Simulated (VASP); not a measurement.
Write the native input for VASP 6.6.1 that does the following.

| Property | Result |
| --- | --- |
| Task | single point |
| Functional | PBE |
| Potentials or basis | VASP PAW PBE potentials, release 64 (Sr_sv, Ag, B) |
| Cutoff | 520 eV |
| k mesh | 6 × 10 × 10 |
| Occupations | gaussian, width 0.1 eV |
| Spin | no spin polarisation |
| Dipole correction | no |
| Further INCAR settings | ALGO = Fast; EDIFF = 1e-07; NBANDS = 33 |

The structure of SrAgB lies in POSCAR:

```
SrAgB
1.0
    5.8808475202      0.0000000000      0.0000000000
    0.0000000000      2.0687600917      5.6330732201
    0.0000000000     -2.0687600917      5.6330732201
Sr Ag B
2 2 2
Direct
    0.5000000000      0.6187190184      0.6187190184
    0.0000000000      0.9309778514      0.9309778514
    0.0000000000      0.6634589402      0.6634589402
    0.5000000000      0.3212908283      0.3212908283
    0.8631459694      0.2337764103      0.2337764103
    0.1368540306      0.2337764103      0.2337764103
```

The input as run:

INCAR

```
SYSTEM = SrAgB
ALGO = Fast
EDIFF = 1E-7
ENCUT = 520
GGA = PE
ISIF = 2
ISMEAR = 0
LASPH = .TRUE.
LCHARG = .TRUE.
LELF = .TRUE.
LREAL = .FALSE.
LVHAR = .TRUE.
LWAVE = .FALSE.
NBANDS = 33
NELM = 80
PREC = Accurate
SIGMA = 0.1
```

KPOINTS

```
k-points
0
G
  6 10 10
  0 0 0
```

Potentials or basis: VASP PAW PBE potentials, release 64 (Sr_sv, Ag, B).

Command:

```bash
$ cat potpaw_PBE.64/Sr_sv/POTCAR potpaw_PBE.64/Ag/POTCAR potpaw_PBE.64/B/POTCAR > POTCAR
$ mpirun -np 1 vasp_std > vasp.out
```

It gave:

```json
{
 "Pressure": "0.1 GPa",
 "Largest force": "0.015 eV/Å",
 "Band gap on the k mesh": "zero (bands 24 and 25 overlap by 0.49 eV)"
}
```

It took 31 min on 1 thread of Intel Xeon 8481C, on a shared host, peak memory 0.7 GiB.
